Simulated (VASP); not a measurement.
# NaI (P6/mmm) in VASP: further runs

Runs on NaI. Level: PBE. Tasks: single point, relaxation of cell and atoms.

All numbers are computed with VASP 6.6.1; they aren't measurements. Logs are shortened: lines on timing, memory, paths and dates and some standing lists are left out, and cuts for length are marked.

### Step 1. The cell of the first run

The structure is hexagonal, space group P6/mmm (No. 191). Conventional cell: a = 7.504 Å, b = 7.504 Å, c = 4.582 Å, α = 90.00°, β = 90.00°, γ = 120.00°. Na (site symmetry mmm) has 6 I at 3.15 to 3.75 Å and 4 Na at 3.75 Å within 4.1 Å. Within 5.0 Å of I (site symmetry 6/mmm) lie 6 Na at 3.75 Å and 14 I at 4.58 to 4.90 Å. Within 4.1 Å of I (site symmetry -6m2) lie 6 Na at 3.15 Å.

### Step 2. Single point, PBE

INCAR

```
  PREC = Accurate
  ENCUT = 520
  EDIFF = 1E-6
  ISMEAR = 0
  SIGMA = 0.02
  LREAL = F
  LASPH = T
  NELM = 60
  ALGO = Normal
  ISIF = 2
  LWAVE = F
  LCHARG = F
  GGA = PE
  NBANDS = 30
```

KPOINTS

```
regular mesh
0
Gamma
  6 6 6
```

POSCAR

```
NaI
1.0
    7.5040701037      0.0000000000      0.0000000000
   -3.7520350518      6.4987153416      0.0000000000
    0.0000000000      0.0000000000      4.5820445280
Na I
3 3
Direct
    0.5000000000      0.0000000000      0.0000000000
    0.5000000000      0.5000000000      0.0000000000
    0.0000000000      0.5000000000      0.0000000000
    0.0000000000      0.0000000000      0.0000000000
    0.3333333333      0.6666666667      0.5000000000
    0.6666666667      0.3333333333      0.5000000000
```

Potentials or basis: VASP PAW PBE potentials, release 64 (Na_pv, I).

Run with:

```bash
> cat potpaw_PBE.64/Na_pv/POTCAR potpaw_PBE.64/I/POTCAR > POTCAR
> mpirun -np 1 vasp_std > vasp.out
```

OUTCAR:

```text
PREC = Accurate
   ENCUT = 520
   EDIFF = 1E-6
   ISMEAR = 0
   LREAL = F
   LASPH = T
   NELM = 60
   ISIF = 2
   GGA = PE

 ion  position               nearest neighbor table
   1  0.500  0.000  0.000-   5 3.15   6 3.15   5 3.15   6 3.15
   2  0.500  0.500  0.000-   5 3.15   6 3.15   5 3.15   6 3.15
   3  0.000  0.500  0.000-   5 3.15   6 3.15   5 3.15   6 3.15
   4  0.000  0.000  0.000-
   5  0.333  0.667  0.500-   1 3.15   1 3.15   3 3.15   3 3.15   2 3.15   2 3.15
   6  0.667  0.333  0.500-   1 3.15   1 3.15   3 3.15   3 3.15   2 3.15   2 3.15

  LATTYP: Found a hexagonal cell.
 ALAT       =     7.5040701037
 C/A-ratio  =     0.6106079054

  Lattice vectors:

 A1 = (   7.5040701037,   0.0000000000,   0.0000000000)
 A2 = (  -3.7520350518,   6.4987153416,   0.0000000000)
 A3 = (   0.0000000000,   0.0000000000,   4.5820445280)

Analysis of symmetry for initial positions (statically):
=====================================================================
 Subroutine PRICEL returns:
 Original cell was already a primitive cell.

 Routine SETGRP: Setting up the symmetry group for a
 hexagonal supercell.

 Subroutine GETGRP returns: Found 24 space group operations
 (whereof 24 operations were pure point group operations)
 out of a pool of 24 trial point group operations.

The static configuration has the point symmetry D_6h.

Analysis of symmetry for dynamics (positions and initial velocities):
=====================================================================
 Subroutine PRICEL returns:
 Original cell was already a primitive cell.

 Routine SETGRP: Setting up the symmetry group for a
 hexagonal supercell.

 Subroutine GETGRP returns: Found 24 space group operations
 (whereof 24 operations were pure point group operations)
 out of a pool of 24 trial point group operations.

The dynamic configuration has the point symmetry D_6h.

 Subroutine INISYM returns: Found 24 space group operations
 (whereof 24 operations are pure point group operations),
 and found     1 'primitive' translations

----------------------------------------------------------------------------------------

                                     Primitive cell

  volume of cell :     223.4517

  direct lattice vectors                    reciprocal lattice vectors
     7.504070104  0.000000000  0.000000000     0.133261015  0.076938283  0.000000000
[... 96 lines left out ...]
   EDIFFG = 0.1E-04   stopping-criterion for IOM
   NSW    =      0    number of steps for IOM
   IBRION =     -1    ionic relax: 0-MD 1-quasi-New 2-CG
   NFREE  =      0    steps in history (QN), initial steepest desc. (CG)
   ISIF   =      2    stress and relaxation
   ISYM   =      2    0-nonsym 1-usesym 2-fastsym
   POTIM  = 0.5000    time-step for ionic-motion
   TEBEG  =    0.0;   TEEND  =   0.0 temperature during run
   PSTRESS=    0.0 pullay stress
   NELECT =      42.0000    total number of electrons
   NUPDOWN=      -1.0000    fix difference up-down
   EMIN   =  10.00;   EMAX   =-10.00  energy-range for DOS
   EFERMI =   0.00;   METHOD = LEGACY
   ISMEAR =     0;   SIGMA  =   0.02  broadening in eV -4-tet -1-fermi 0-gaus
   EFERMI_NEDOS =   21; number of points for ismear=-14 and -15
   IALGO  =     38    algorithm
   IMIX   =      4    mixing-type and parameters
     AMIX     =   0.40;   BMIX     =  1.00
     AMIX_MAG =   1.60;   BMIX_MAG =  1.00
  volume/ion in A,a.u.               =      37.24       251.32
  Fermi-wavevector in a.u.,A,eV,Ry     =   0.937771  1.772130 11.965154  0.879414
  Thomas-Fermi vector in A             =   2.064915
   LORBIT       =      0    0 simple, 1 ext, 2 COOP (PROOUT), +10 PAW based schemes
   GGA     = PE    functional components
   LHFCALC =     F    Hartree Fock is set to
   AEXX    =    0.0000 exact exchange contribution
   IVDW    =     0    specifies the selected vdW correction
   LEPSILON=     F    determine dielectric tensor
   LRPA    =     F    only Hartree local field effects (RPA)
 non-spin polarized calculation
 Gauss-broadening in eV      SIGMA  =   0.02
  energy-cutoff  :      520.00
  volume of cell :      223.45
 maximum number of plane-waves:      6040
 NGX is ok and might be reduce to    56

 number of electron      41.9999984 magnetization

 Free energy of the ion-electron system (eV)
  ---------------------------------------------------
  ext. energy  EPLUGINS =         0.00000000
  ---------------------------------------------------
  free energy    TOTEN  =       -15.29235571 eV

  energy without entropy =      -15.29235571  energy(sigma->0) =      -15.29235571

 E-fermi :   1.4195     XC(G=0):  -7.2962

 val. band max:        1.3344974508   @ k =   0.0000   0.0000   0.0000
 cond. band min:       3.1911109756   @ k =   0.0000   0.0000   0.0000
 fundamental gap:      1.8566135247
 Fermi energy:         1.4194543949

 k-point     1 :       0.0000    0.0000    0.0000
  band No.  band energies     occupation
      1     -22.7585      2.00000
      2     -22.7364      2.00000
      3     -22.7364      2.00000
      4     -22.7157      2.00000
      5     -22.7157      2.00000
      6     -22.7095      2.00000
[... 781 lines left out ...]
     29       7.7138      0.00000
     30       8.7822      0.00000

 [... further k-points ...]

------------------------ aborting loop because EDIFF is reached ----------------------------------------

  FORCE on cell =-STRESS in cart. coord.  units (eV):
  Direction    XX          YY          ZZ          XY          YZ          ZX
  --------------------------------------------------------------------------------------
  -------------------------------------------------------------------------------------
  Total        0.0051947      0.0051947      0.0263927      0.0000000      0.0000000      0.0000000
  in kB        0.0372467      0.0372467      0.1892387      0.0000000      0.0000000      0.0000000
  external PRESSURE =       0.0879107 kB  Pullay stress =       0.0000000 kB

 VOLUME and BASIS-vectors are now :
 -----------------------------------------------------------------------------
  energy-cutoff  :      520.00
  volume of cell :      223.45
      direct lattice vectors                 reciprocal lattice vectors
     7.504070104  0.000000000  0.000000000     0.133261015  0.076938283  0.000000000
    -3.752035052  6.498715342  0.000000000     0.000000000  0.153876566  0.000000000
     0.000000000  0.000000000  4.582044528     0.000000000  0.000000000  0.218243187

 POSITION                                       TOTAL-FORCE (eV/Angst)
 -----------------------------------------------------------------------------------
      3.75204      0.00000      0.00000        -0.000000      0.000000      0.000000
      1.87602      3.24936      0.00000        -0.000000      0.000000      0.000000
     -1.87602      3.24936      0.00000        -0.000000      0.000000      0.000000
      0.00000      0.00000      0.00000        -0.000000      0.000000      0.000000
     -0.00000      4.33248      2.29102        -0.000000     -0.000000      0.000000
      3.75204      2.16624      2.29102         0.000000      0.000000     -0.000000
 -----------------------------------------------------------------------------------
    total drift:                               -0.000000      0.000000      0.000000

  FREE ENERGIE OF THE ION-ELECTRON SYSTEM (eV)
  ---------------------------------------------------
  free  energy   TOTEN  =       -15.2923557061 eV

  energy  without entropy=      -15.2923557061  energy(sigma->0) =      -15.29235571
```

stdout:

```text
POSCAR found type information on POSCAR NaI
 POSCAR found :  2 types and       6 ions
 scaLAPACK will be used
 LDA part: xc-table for (Slater+PW92), standard interpolation
 POSCAR, INCAR and KPOINTS ok, starting setup
 FFT: planning ... GRIDC
 FFT: planning ... GRID_SOFT
 FFT: planning ... GRID
 WAVECAR not read
 entering main loop
```

It took 3.5 min on 1 thread of Intel Xeon 6975P-C (Granite Rapids), shared host; peak memory 0.39 GiB.

What came out:

```
Free energy            : -15.2924 eV
Pressure               : 0.0 GPa
Band gap on the k mesh : 1.86 eV
```

Levels at points of the mesh, in eV from the valence-band top:
| k point | band 18 | band 19 | band 20 | band 21 | band 22 | band 23 | band 24 | band 25 |
| --- | --- | --- | --- | --- | --- | --- | --- | --- |
| (0.00, 0.00, 0.00) | -2.11 | -0.89 | -0.89 | 0.00 | 1.86 | 3.99 | 4.50 | 5.62 |
| (0.50, 0.00, 0.00) | -1.80 | -1.18 | -1.02 | -0.03 | 3.02 | 3.12 | 4.23 | 5.58 |
| (0.00, 0.00, 0.50) | -1.79 | -1.11 | -1.11 | -1.06 | 3.24 | 3.24 | 4.85 | 5.17 |
| (0.50, 0.00, 0.50) | -1.64 | -1.16 | -0.96 | -0.90 | 3.28 | 3.83 | 5.02 | 5.12 |

Caveat: spin-orbit coupling is left out, which moves the levels of the heavy elements.

### Step 3. Relaxation of cell and atoms, PBE

INCAR

```
SYSTEM = NaI
  ALGO = Normal
  EDIFF = 1E-6
  EDIFFG = -0.01
  ENCUT = 600
  GGA = PE
  IBRION = 2
  ISIF = 3
  ISMEAR = 0
  LASPH = .TRUE.
  LCHARG = .FALSE.
  LREAL = .FALSE.
  LWAVE = .FALSE.
  NELM = 80
  NSW = 100
  PREC = Accurate
  SIGMA = 0.02
```

KPOINTS

```
k-points
0
G
  6 6 6
  0 0 0
```

POSCAR is that of step 2.

Potentials or basis: VASP PAW PBE potentials, release 64 (Na_pv, I).

Run with:

```bash
> cat potpaw_PBE.64/Na_pv/POTCAR potpaw_PBE.64/I/POTCAR > POTCAR
> mpirun -np 1 vasp_std > vasp.out
```

OUTCAR:

```text
SYSTEM = NaI
   EDIFF = 1E-6
   EDIFFG = -0.01
   ENCUT = 600
   GGA = PE
   IBRION = 2
   ISIF = 3
   ISMEAR = 0
   LASPH = .TRUE.
   LREAL = .FALSE.
   NELM = 80
   NSW = 100
   PREC = Accurate

 ion  position               nearest neighbor table
   1  0.500  0.000  0.000-   5 3.15   6 3.15   5 3.15   6 3.15
   2  0.500  0.500  0.000-   5 3.15   6 3.15   5 3.15   6 3.15
   3  0.000  0.500  0.000-   5 3.15   6 3.15   5 3.15   6 3.15
[... 884 lines left out ...]
  -------------------------------------------------------------------------------------
  Total        0.0069714      0.0069714      0.0245745      0.0000000     -0.0000000      0.0000000
  in kB        0.0499861      0.0499861      0.1762025      0.0000000     -0.0000000      0.0000000
  external PRESSURE =       0.0920582 kB  Pullay stress =       0.0000000 kB

 VOLUME and BASIS-vectors are now :
 -----------------------------------------------------------------------------
  energy-cutoff  :      600.00
  volume of cell :      223.45
      direct lattice vectors                 reciprocal lattice vectors
     7.504070104  0.000000000  0.000000000     0.133261015  0.076938283  0.000000000
    -3.752035052  6.498715342  0.000000000     0.000000000  0.153876566  0.000000000
     0.000000000  0.000000000  4.582044528     0.000000000  0.000000000  0.218243187

 POSITION                                       TOTAL-FORCE (eV/Angst)
 -----------------------------------------------------------------------------------
      3.75204      0.00000      0.00000         0.000000     -0.000000      0.000000
      1.87602      3.24936      0.00000         0.000000     -0.000000      0.000000
     -1.87602      3.24936      0.00000         0.000000     -0.000000      0.000000
      0.00000      0.00000      0.00000         0.000000     -0.000000      0.000000
     -0.00000      4.33248      2.29102        -0.000000      0.000000      0.000000
      3.75204      2.16624      2.29102        -0.000000      0.000000     -0.000000
 -----------------------------------------------------------------------------------
    total drift:                                0.000000     -0.000000     -0.000000

  FREE ENERGIE OF THE ION-ELECTRON SYSTEM (eV)
  ---------------------------------------------------
  free  energy   TOTEN  =       -15.2923829565 eV

  energy  without entropy=      -15.2923829565  energy(sigma->0) =      -15.29238296

 reached required accuracy - stopping structural energy minimisation
```

CONTCAR:

```text
NaI
   1.00000000000000
     7.5040701037000002    0.0000000000000000    0.0000000000000000
    -3.7520350518000001    6.4987153415999996    0.0000000000000000
     0.0000000000000000    0.0000000000000000    4.5820445279999999
  Na              I
     3     3
Direct
     0.5000000000000000    0.0000000000000000    0.0000000000000000
     0.5000000000000000    0.5000000000000000    0.0000000000000000
     0.0000000000000000    0.5000000000000000    0.0000000000000000
     0.0000000000000000    0.0000000000000000    0.0000000000000000
     0.3333333332999970    0.6666666667000030    0.5000000000000000
     0.6666666667000030    0.3333333332999970    0.5000000000000000

  0.00000000E+00  0.00000000E+00  0.00000000E+00
  0.00000000E+00  0.00000000E+00  0.00000000E+00
  0.00000000E+00  0.00000000E+00  0.00000000E+00
  0.00000000E+00  0.00000000E+00  0.00000000E+00
  0.00000000E+00  0.00000000E+00  0.00000000E+00
  0.00000000E+00  0.00000000E+00  0.00000000E+00
```

It took 3.4 min on 1 thread of Intel Xeon 6975P-C (Granite Rapids), shared host; peak memory 0.45 GiB.

Results:

```yaml
Free_energy: -15.2924 eV
Pressure_after_relaxing: 0.0 GPa
Band_gap_on_the_k_mesh: 1.86 eV
```

Final structure:
```xyz
6
Lattice="7.5041 0.0000 0.0000 -3.7520 6.4987 0.0000 0.0000 0.0000 4.5820" Properties=species:S:1:pos:R:3 pbc="T T T"
Na    3.7520    0.0000    0.0000
Na    1.8760    3.2494    0.0000
Na   -1.8760    3.2494    0.0000
I     0.0000    0.0000    0.0000
I     0.0000    4.3325    2.2910
I     3.7520    2.1662    2.2910
```

Caveat: spin-orbit coupling is left out, which moves the levels of the heavy elements. A k mesh can miss the band edges.
